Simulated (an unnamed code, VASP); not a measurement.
Given: the input of a run of VASP 6.6.1 on ZrN.

The input INCAR:

```
ALGO     = Normal         # electronic algorithm
EDIFF    = 1E-6           # SCF threshold, eV
ENCUT    = 600            # plane-wave cutoff, eV
GGA      = PE             # functional
GGA_COMPAT= False        
ISIF     = 2              # what is computed and relaxed
ISMEAR   = 0              # smearing method
LASPH    = True           # aspherical terms in the spheres
LCHARG   = False          # write CHGCAR
LREAL    = False          # projectors in reciprocal space
LWAVE    = False          # write WAVECAR
NBANDS   = 16             # bands
NELM     = 120            # most SCF steps
PREC     = Accurate       # precision mode
SIGMA    = 0.03           # smearing width, eV
```

File KPOINTS:

```
k-points
0
Gamma
  10 10 10
```

File POSCAR:

```
ZrN
1.0
    0.0000000000      2.3000000000      2.3000000000
    2.3000000000      0.0000000000      2.3000000000
    2.3000000000      2.3000000000      0.0000000000
Zr N
1 1
Direct
    0.5000000000      0.5000000000      0.5000000000
    0.0000000000      0.0000000000      0.0000000000
```

Potentials or basis: VASP PAW PBE potentials, release 64 (Zr_sv, N).

Launch:

```console
$ cat potpaw_PBE.64/Zr_sv/POTCAR potpaw_PBE.64/N/POTCAR > POTCAR
$ mpirun -np 1 vasp_std > vasp.out
```

Translate it to the unnamed code. Potentials there: all-electron LAPW, scalar-relativistic.

As run (the cutoff follows the program's own potentials):

File input.yaml:

```yaml
crystal:
  lattice:
    - [0.0, 2.3, 2.3]
    - [2.3, 0.0, 2.3]
    - [2.3, 2.3, 0.0]
  atoms:
    - { symbol: Zr, position: [0.5, 0.5, 0.5] }
    - { symbol: "N", position: [0.0, 0.0, 0.0] }
kpoints:
  mp_grid: { grid: [10, 10, 10] }
scf:
  occupations: { method: gaussian, width: 0.03 }
hamiltonian:
  xc: pbe
  pseudopotentials: { kind: all_electron, lapw: { basis_error: 0.001 } }
output:
  forces: true
  stress: true
  eigenvalues: true
```

Potentials or basis: all-electron LAPW, scalar-relativistic.

Launch:

```console
$ dft run input.yaml --threads 1 --pin off --max-ram 3072MiB --backend cpu --events-out ev --progress --plain --runs-dir out
```

Both were run:

|  | VASP | unnamed code | unnamed code less VASP |
| --- | --- | --- | --- |
| gap on the k mesh at the Fermi level (eV) | none | none | - |
| pressure (GPa) | -0.7 | -0.8 | -0.09 |

A gap of «none» marks a metal or a gap that the smearing closes. The unnamed code ran all-electron here, and VASP with PAW potentials.

Cost of the runs:

|  | VASP | unnamed code |
| --- | --- | --- |
| wall time | not given | 12 s |
| run on | 1 core | 1 thread |
| processor | AMD EPYC 9R45 (Zen 5) | Intel Xeon Platinum 8259CL (Skylake/Cascade Lake) |
| launch command | `mpirun -np 1 vasp_std > vasp.out` | `dft run input.yaml --threads 1 --pin off --max-ram 3072MiB --backend cpu --events-out ev --progress --plain --runs-dir out` |

Each time is that of a single run on a shared host, so it is rough. A run may also have computed things that aren't shown. The unnamed code was a development build.
